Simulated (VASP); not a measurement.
# Si16C16Cl (a cell with a defect) in VASP: further runs

Runs on Si16C16Cl (a cell with a defect). Level: PBE. Tasks: single point.

Everything below comes from runs of VASP 6.6.1. Logs are shortened: lines on timing, memory, paths and dates and some standing lists are left out, and cuts for length are marked.

## Step 1: The cell of the first run

The cell holds a defect, 33 atoms: a = 6.188 Å, b = 6.188 Å, c = 10.129 Å, α = 90.00°, β = 90.00°, γ = 120.00°.

## Step 2: Single point, PBE

File INCAR:

```
  ALGO = Normal
  EDIFF = 1E-6
  ENCUT = 520
  GGA = PE
  GGA_COMPAT = F
  ISIF = 2
  ISMEAR = -1
  LASPH = T
  LCHARG = F
  LREAL = Auto
  LWAVE = F
  NBANDS = 90
  NELECT = 136.0
  NELM = 120
  PREC = Accurate
  SIGMA = 0.01
```

File KPOINTS:

```
Automatic mesh
0
Gamma
  1 1 1
  0.25 0.25 0.25
```

File POSCAR:

```
Si16C16Cl
1.0
    6.1879230300      0.0000000600      0.0000000000
   -3.0939615600      5.3588985100      0.0000000000
    0.0000000000      0.0000000000     10.1287833600
Si C Cl
16 16 1
Direct
    0.3339799682      0.1648282718      0.9452728585
    0.1663745858      0.3338975326      0.4351680595
    0.0039001646      0.0005691468      0.6847918208
    0.0018653677      0.0023781006      0.1913017518
    0.3221979270      0.6583278213      0.9429368425
    0.1651438650      0.8357086781      0.4352749825
    0.0007127481      0.4987691025      0.6666411710
   -0.0017654330      0.4998335003      0.1935003376
    0.8408255181      0.1769914000      0.9435173663
    0.6646368915      0.3335810441      0.4350488942
    0.4967110025      0.0013472862      0.6836689811
    0.4958425643      0.0015732655      0.1910701346
    0.8399989174      0.6597721422      0.9459721528
    0.6654134359      0.8343145428      0.4377949298
    0.4996414685      0.4948875156      0.6847745433
    0.4965977526      0.4964452985      0.1915569650
    0.3341413921      0.1650945578      0.7524503910
    0.1649564240      0.3350169791      0.2527635264
    0.0013876942      0.0018574713      0.4988429331
    0.0172202167      0.0081779864      0.0129979086
    0.3092853867      0.6516083436      0.7364427429
    0.1631272413      0.8345743033      0.2526847410
    0.0003423614      0.5007342451      0.4868105897
    0.0002198633      0.4987982129      0.0103096291
    0.8465633472      0.1896984888      0.7361266141
    0.6639420271      0.3336153795      0.2527794217
    0.4983269700      0.0012724574      0.4978466634
    0.4918765567      0.0051501200      0.0113490432
    0.8479070799      0.6519873333      0.7377425042
    0.6637489682      0.8344397551      0.2522841993
    0.4990605033      0.4980262203      0.4986441925
    0.4918035147      0.4827572244      0.0128774597
   -0.3291994804     -0.1698925588      0.8565191585
```

Potentials or basis: VASP PAW PBE potentials, release 64 (Si, C, Cl).

Command:

```console
cat potpaw_PBE.64/Si/POTCAR potpaw_PBE.64/C/POTCAR potpaw_PBE.64/Cl/POTCAR > POTCAR
mpirun -np 1 vasp_std > vasp.out
```

OUTCAR:

```text
EDIFF = 1E-6
   ENCUT = 520
   GGA = PE
   ISIF = 2
   ISMEAR = -1
   LASPH = T
   LREAL = Auto
   NELECT = 136.0
   NELM = 120
   PREC = Accurate

 ion  position               nearest neighbor table
   1  0.334  0.165  0.945-  28 1.83  20 1.83  32 1.84  17 1.95  12 3.04   4 3.06  16 3.06   9 3.09
                             5 3.09  13 3.09  13 3.10   5 3.10   9 3.10
   2  0.166  0.334  0.435-  18 1.85  23 1.86  19 1.89  31 1.90   7 2.94   8 3.03  16 3.04   4 3.04
                             6 3.08  10 3.08  14 3.09  15 3.10  14 3.10   3 3.10  10 3.10   6 3.11
   3  0.004  0.001  0.685-  19 1.88  17 1.90  25 1.93  29 1.95  33 2.49  11 3.05  15 3.06   6 3.07
                            14 3.09   2 3.10   7 3.10   7 3.10  15 3.12  11 3.14
   4  0.002  0.002  0.191-  20 1.81  22 1.87  18 1.89  30 1.91   6 3.04   2 3.04  12 3.06  16 3.06
                             1 3.06  14 3.08   9 3.09   8 3.09  13 3.09   8 3.10  16 3.13  12 3.13
   5  0.322  0.658  0.943-  24 1.86  32 1.98  28 1.98  33 2.06  21 2.09   9 2.98  13 2.99   8 3.07
                             1 3.09  16 3.10   1 3.10  12 3.11
   6  0.165  0.836  0.435-  22 1.85  23 1.87  19 1.88  27 1.89   7 2.96   4 3.04   8 3.04  12 3.04
                             3 3.07   2 3.08  11 3.08  10 3.09  14 3.09  14 3.10  10 3.10   2 3.11
   7  0.001  0.499  0.667-  29 1.79  21 1.80  25 1.80  23 1.82   2 2.94  10 2.96   6 2.96  15 3.09
                            11 3.09   3 3.10   3 3.10  11 3.10  15 3.10
   8  0.998  0.500  0.194-  24 1.86  18 1.88  26 1.89  22 1.89  10 3.03  13 3.03   2 3.03   6 3.04
                             9 3.07   5 3.07   4 3.09  12 3.09  16 3.09  16 3.09  12 3.10   4 3.10
   9  0.841  0.177  0.944-  24 1.85  20 1.98  28 1.99  33 2.06  25 2.10   5 2.98  13 2.99   8 3.07
                             4 3.09   1 3.09   1 3.10  12 3.12
  10  0.665  0.334  0.435-  26 1.85  23 1.87  31 1.88  27 1.89   7 2.96   8 3.03  16 3.04  12 3.05
                            15 3.08  11 3.08   2 3.08   6 3.09  14 3.09  14 3.10   6 3.10   2 3.10
  11  0.497  0.001  0.684-  27 1.88  17 1.88  25 1.95  21 1.95  33 2.55  15 3.04   3 3.05  14 3.07
                             6 3.08  10 3.08   7 3.09   7 3.10   3 3.14  15 3.14
  12  0.496  0.002  0.191-  28 1.82  26 1.89  22 1.89  30 1.90   1 3.04   6 3.04  10 3.05   4 3.06
                            16 3.06  14 3.08   8 3.09   8 3.10   5 3.11   9 3.12  16 3.13   4 3.13
  13  0.840  0.660  0.946-  24 1.84  32 1.99  20 1.99  33 2.03  29 2.11   5 2.99   9 2.99   8 3.03
                             4 3.09   1 3.09  16 3.09   1 3.10
  14  0.665  0.834  0.438-  30 1.88  27 1.89  19 1.90  31 1.90  11 3.07   4 3.08  16 3.08  12 3.08
                             6 3.09   3 3.09  10 3.09   2 3.09  15 3.09   2 3.10  10 3.10   6 3.10
  15  0.500  0.495  0.685-  31 1.89  17 1.90  21 1.93  29 1.94  33 2.50  11 3.04   3 3.06  10 3.08
                            14 3.09   7 3.09   2 3.10   7 3.10   3 3.12  11 3.14
  16  0.497  0.496  0.192-  32 1.81  26 1.87  18 1.88  30 1.91   2 3.04  10 3.04   4 3.06  12 3.06
[... 5 lines left out ...]
  21  0.309  0.652  0.736-   7 1.80  15 1.93  11 1.95   5 2.09  33 2.29
  22  0.163  0.835  0.253-   6 1.85   4 1.87  12 1.89   8 1.89
  23  0.000  0.501  0.487-   7 1.82   2 1.86   6 1.87  10 1.87
  24  0.000  0.499  0.010-  13 1.84   9 1.85   5 1.86   8 1.86
  25  0.847  0.190  0.736-   7 1.80   3 1.93  11 1.95   9 2.10  33 2.28
  26  0.664  0.334  0.253-  10 1.85  16 1.87  12 1.89   8 1.89
  27  0.498  0.001  0.498-  11 1.88  14 1.89  10 1.89   6 1.89
  28  0.492  0.005  0.011-  12 1.82   1 1.83   5 1.98   9 1.99
  29  0.848  0.652  0.738-   7 1.79  15 1.94   3 1.95  13 2.11  33 2.25
  30  0.664  0.834  0.252-  14 1.88  12 1.90  16 1.91   4 1.91
  31  0.499  0.498  0.499-  10 1.88  15 1.89   2 1.90  14 1.90
  32  0.492  0.483  0.013-  16 1.81   1 1.84   5 1.98  13 1.99
  33  0.671  0.830  0.857-  13 2.03   9 2.06   5 2.06  29 2.25  25 2.28  21 2.29   3 2.49  15 2.50
                            11 2.55

  LATTYP: Found a hexagonal cell.
 ALAT       =     6.1879230300
 C/A-ratio  =     1.6368631786

  Lattice vectors:

 A1 = (   6.1879230300,   0.0000000600,   0.0000000000)
 A2 = (  -3.0939615600,   5.3588985100,   0.0000000000)
 A3 = (   0.0000000000,   0.0000000000,  10.1287833600)

Analysis of symmetry for initial positions (statically):
=====================================================================
 Subroutine PRICEL returns:
 Original cell was already a primitive cell.

 Routine SETGRP: Setting up the symmetry group for a
 hexagonal supercell.

 Subroutine GETGRP returns: Found  1 space group operations
 (whereof  1 operations were pure point group operations)
 out of a pool of 24 trial point group operations.

The static configuration has the point symmetry C_1 .

Analysis of symmetry for dynamics (positions and initial velocities):
=====================================================================
 Subroutine PRICEL returns:
[... 112 lines left out ...]
    -0.000000002  0.186605511  0.000000000     0.000000000  1.000000000  0.000000000
     0.000000000  0.000000000  0.098728541     0.000000000  0.000000000  1.000000000

  Length of vectors
     0.186605511  0.186605511  0.098728541

  Shift w.r.t. Gamma in fractional coordinates (k-lattice)
     0.250000000  0.250000000  0.250000000

 Subroutine IBZKPT returns following result:
 ===========================================

 Found      6 irreducible k-points:

 Following reciprocal coordinates:
            Coordinates               Weight
  0.250000  0.250000  0.250000      2.000000
 -0.250000  0.500000  0.250000      2.000000
  0.500000  0.250000  0.250000      2.000000
 -0.250000 -0.250000  0.250000      2.000000
  0.250000  0.500000  0.250000      2.000000
  0.500000 -0.250000  0.250000      2.000000
   k-points           NKPTS =      6   k-points in BZ     NKDIM =      6   number of bands    NBANDS=     90
   number of dos      NEDOS =    301   number of ions     NIONS =     33
   total plane-waves  NPLWV = 184320
   dimension x,y,z NGX =    48 NGY =   48 NGZ =   80
   dimension x,y,z NGXF=    96 NGYF=   96 NGZF=  160
   ions per type =              16  16   1
   NGX,Y,Z   is equivalent  to a cutoff of  12.90, 12.90, 13.13 a.u.
   NGXF,Y,Z  is equivalent  to a cutoff of  25.79, 25.79, 26.26 a.u.
 SYSTEM =  unknown system
   PREC   = accura    normal or accurate (medium, high low for compatibility)
   ISTART =      0    job   : 0-new  1-cont  2-samecut
   ICHARG =      2    charge: 1-file 2-atom 10-const
   ISPIN  =      1    spin polarized calculation?
   LNONCOLLINEAR =      F non collinear calculations
   LSORBIT =      F    spin-orbit coupling
   LASPH  =      T    aspherical Exc in radial PAW
   ENCUT  =  520.0 eV  38.22 Ry    6.18 a.u.  11.51 11.51 18.83*2*pi/ulx,y,z
   NELM   =    120;   NELMIN=  2; NELMDL= -5     # of ELM steps
   EDIFF  = 0.1E-05   stopping-criterion for ELM
   LREAL  =      T    real-space projection
   EDIFFG = 0.1E-04   stopping-criterion for IOM
   NSW    =      0    number of steps for IOM
   IBRION =     -1    ionic relax: 0-MD 1-quasi-New 2-CG
   NFREE  =      0    steps in history (QN), initial steepest desc. (CG)
   ISIF   =      2    stress and relaxation
   ISYM   =      2    0-nonsym 1-usesym 2-fastsym
   POTIM  = 0.5000    time-step for ionic-motion
   TEBEG  =    0.0;   TEEND  =   0.0 temperature during run
   PSTRESS=    0.0 pullay stress
   NELECT =     136.0000    total number of electrons
   NUPDOWN=      -1.0000    fix difference up-down
   EMIN   =  10.00;   EMAX   =-10.00  energy-range for DOS
   EFERMI =   0.00;   METHOD = LEGACY
   ISMEAR =    -1;   SIGMA  =   0.01  broadening in eV -4-tet -1-fermi 0-gaus
   EFERMI_NEDOS =   21; number of points for ismear=-14 and -15
   IALGO  =     38    algorithm
   IMIX   =      4    mixing-type and parameters
     AMIX     =   0.40;   BMIX     =  1.00
     AMIX_MAG =   1.60;   BMIX_MAG =  1.00
  volume/ion in A,a.u.               =      10.18        68.68
  Fermi-wavevector in a.u.,A,eV,Ry     =   1.211142  2.288727 19.957924  1.466866
  Thomas-Fermi vector in A             =   2.346667
   LORBIT       =      0    0 simple, 1 ext, 2 COOP (PROOUT), +10 PAW based schemes
   GGA     = PE    functional components
   LHFCALC =     F    Hartree Fock is set to
   AEXX    =    0.0000 exact exchange contribution
   IVDW    =     0    specifies the selected vdW correction
   LEPSILON=     F    determine dielectric tensor
   LRPA    =     F    only Hartree local field effects (RPA)
 non-spin polarized calculation
  energy-cutoff  :      520.00
  volume of cell :      335.88
 maximum number of plane-waves:      9024
 NGX is ok and might be reduce to    48

 number of electron     136.0000000 magnetization

 Free energy of the ion-electron system (eV)
  ---------------------------------------------------
  ext. energy  EPLUGINS =         0.00000000
  ---------------------------------------------------
  free energy    TOTEN  =      -226.98498040 eV

  energy without entropy =     -226.98498040  energy(sigma->0) =     -226.98498040

 E-fermi :   9.5704     XC(G=0): -11.5388

 val. band max:        9.3286958106   @ k =   0.2500   0.5000   0.2500
 cond. band min:      11.8662216917   @ k =   0.5000  -0.2500   0.2500
 fundamental gap:      2.5375258811
 Fermi energy:         9.5704287735

 k-point     1 :       0.2500    0.2500    0.2500
  band No.  band energies     occupation
      1     -10.1482      2.00000
      2      -6.2093      2.00000
      3      -5.5436      2.00000
      4      -5.3365      2.00000
      5      -5.0621      2.00000
      6      -4.7418      2.00000
[... 487 lines left out ...]
     79      13.8415      0.00000
     80      13.9486      0.00000
 [bands above 80 left out]

------------------------ aborting loop because EDIFF is reached ----------------------------------------

  FORCE on cell =-STRESS in cart. coord.  units (eV):
  Direction    XX          YY          ZZ          XY          YZ          ZX
  --------------------------------------------------------------------------------------
  -------------------------------------------------------------------------------------
  Total       34.8578309     33.0557025     55.2080124     -1.8750592      0.0634702     -0.3681272
  in kB      166.2773983    157.6809595    263.3510016     -8.9443304      0.3027628     -1.7560253
  external PRESSURE =     195.7697865 kB  Pullay stress =       0.0000000 kB

 VOLUME and BASIS-vectors are now :
 -----------------------------------------------------------------------------
  energy-cutoff  :      520.00
  volume of cell :      335.88
      direct lattice vectors                 reciprocal lattice vectors
     6.187923030  0.000000060  0.000000000     0.161605112  0.093302757  0.000000000
    -3.093961560  5.358898510  0.000000000    -0.000000002  0.186605511  0.000000000
     0.000000000  0.000000000 10.128783360     0.000000000  0.000000000  0.098728541

 POSITION                                       TOTAL-FORCE (eV/Angst)
 -----------------------------------------------------------------------------------
      1.55667      0.88330      9.57446        -0.015081      0.093220      0.001863
     -0.00355      1.78932      4.40772         0.139623     -0.052044      0.019906
      0.02237      0.00305      6.93611         0.146605      0.019267     -0.057993
      0.00418      0.01274      1.93765        -0.114010      0.117174      0.077751
     -0.04311      3.52791      9.55080        -0.004706      0.133372      0.055537
     -1.56375      4.47848      4.40881         0.150997     -0.062240     -0.059681
[... 25 lines left out ...]
      1.54961      2.58705      0.13043         0.010432     -0.068354     -0.068205
      1.58254      4.44846      8.67550        -0.457892      0.192800      0.095109
 -----------------------------------------------------------------------------------
    total drift:                                0.047969     -0.017767      0.003676

  FREE ENERGIE OF THE ION-ELECTRON SYSTEM (eV)
  ---------------------------------------------------
  free  energy   TOTEN  =      -226.9849804031 eV

  energy  without entropy=     -226.9849804031  energy(sigma->0) =     -226.98498040
```

It took 5.6 min on 1 thread of Intel Xeon (Emerald Rapids), shared host; peak memory 0.47 GiB.

What came out:

```yaml
Free_energy: -226.9850 eV
Largest_force: 0.506 eV/Å
```

Forces on the atoms (eV/Å):
```
Si  -0.015  0.093  0.002
Si   0.140 -0.052  0.020
Si   0.147  0.019 -0.058
Si  -0.114  0.117  0.078
Si  -0.005  0.133  0.056
Si   0.151 -0.062 -0.060
Si   0.061 -0.078  0.005
Si  -0.079  0.095 -0.011
Si  -0.190 -0.068  0.009
Si   0.108 -0.027  0.030
Si   0.179 -0.067  0.080
Si  -0.098  0.028 -0.091
Si   0.016 -0.038 -0.088
Si   0.103 -0.088 -0.004
Si   0.003 -0.101 -0.075
Si  -0.101  0.055 -0.007
C   -0.154  0.059 -0.002
C    0.135 -0.167  0.065
C   -0.066 -0.007 -0.052
C   -0.022 -0.021 -0.081
C   -0.014  0.144  0.087
C    0.251 -0.099  0.019
C   -0.173  0.024  0.017
C    0.113 -0.043  0.015
C   -0.136  0.037  0.089
C    0.137 -0.055 -0.054
C   -0.123  0.029  0.084
C    0.079  0.031  0.098
C    0.026 -0.012 -0.181
C    0.189 -0.076 -0.002
C   -0.102  0.072 -0.014
C    0.010 -0.068 -0.068
Cl  -0.458  0.193  0.095
```

Caveat: the k points lie up to 0.59 Å⁻¹ apart; the cell carries a net charge on a neutralising background, which shifts energy and pressure; the cell is charged against a uniform background, so pressure and absolute levels hang on convention.

(Part 1 of 2 ends here.)
